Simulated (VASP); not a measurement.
Here is a VASP 6.6.1 calculation.

File INCAR:

```
PREC     = Accurate       # precision mode
ENCUT    = 600            # plane-wave cutoff, eV
EDIFF    = 1E-6           # SCF threshold, eV
ISMEAR   = 0              # smearing method
SIGMA    = 0.2            # smearing width, eV
LREAL    = F              # projectors in reciprocal space
LASPH    = T              # aspherical terms in the spheres
NELM     = 120            # most SCF steps
ALGO     = Normal         # electronic algorithm
ISIF     = 2              # what is computed and relaxed
LWAVE    = F              # write WAVECAR
LCHARG   = F              # write CHGCAR
GGA      = PE             # functional
NBANDS   = 39             # bands
GGA_COMPAT= F
```

Contents of KPOINTS:

```
Automatic mesh
0
Gamma
  4 4 3
```

File POSCAR:

```
Al3Ga3N2
1.0
    5.2126542867      0.0000000000      0.0000000000
   -2.6063271433      4.5142910334      0.0000000000
    0.0000000000      0.0000000000      5.2363874887
Al Ga N
3 3 2
Direct
    0.0000000000      0.3135728670      0.0000000000
    0.3135728670      0.0000000000      0.0000000000
    0.6864271330      0.6864271330      0.0000000000
    0.3318335139      0.3318335139      0.5000000000
    0.6681664861      0.0000000000      0.5000000000
    0.0000000000      0.6681664861      0.5000000000
    0.3333333333      0.6666666667      0.0926845912
    0.6666666667      0.3333333333      0.9073154088
```

Potentials or basis: VASP PAW PBE potentials, release 64 (Al, Ga_d, N).

Run with:

```bash
$ cat potpaw_PBE.64/Al/POTCAR potpaw_PBE.64/Ga_d/POTCAR potpaw_PBE.64/N/POTCAR > POTCAR
$ mpirun -np 1 vasp_std > vasp.out
```

Q: Estimate the largest force.

A: 0.060 eV/Å.

Q: Estimate the band gap on the k mesh.

A: Zero (bands 29 and 30 overlap by 1.34 eV).

Q: What does it give for the pressure?

A: 0.2 GPa.

Forces on the atoms (eV/Å):
```
Al   0.030 -0.052  0.000
Al  -0.060  0.000  0.000
Al   0.030  0.052  0.000
Ga  -0.003 -0.005  0.000
Ga   0.006  0.000  0.000
Ga  -0.003  0.005  0.000
N    0.000  0.000  0.007
N    0.000  0.000 -0.007
```

Caveat: the k points lie up to 0.40 Å⁻¹ apart, too coarse for converged energies and pressures of a metal.

Run time: the PBE single point behind this (8 atoms in its input) took 63 s (wall time) on one MPI rank of Intel Xeon (Emerald Rapids). The host was shared, so the time is rough.
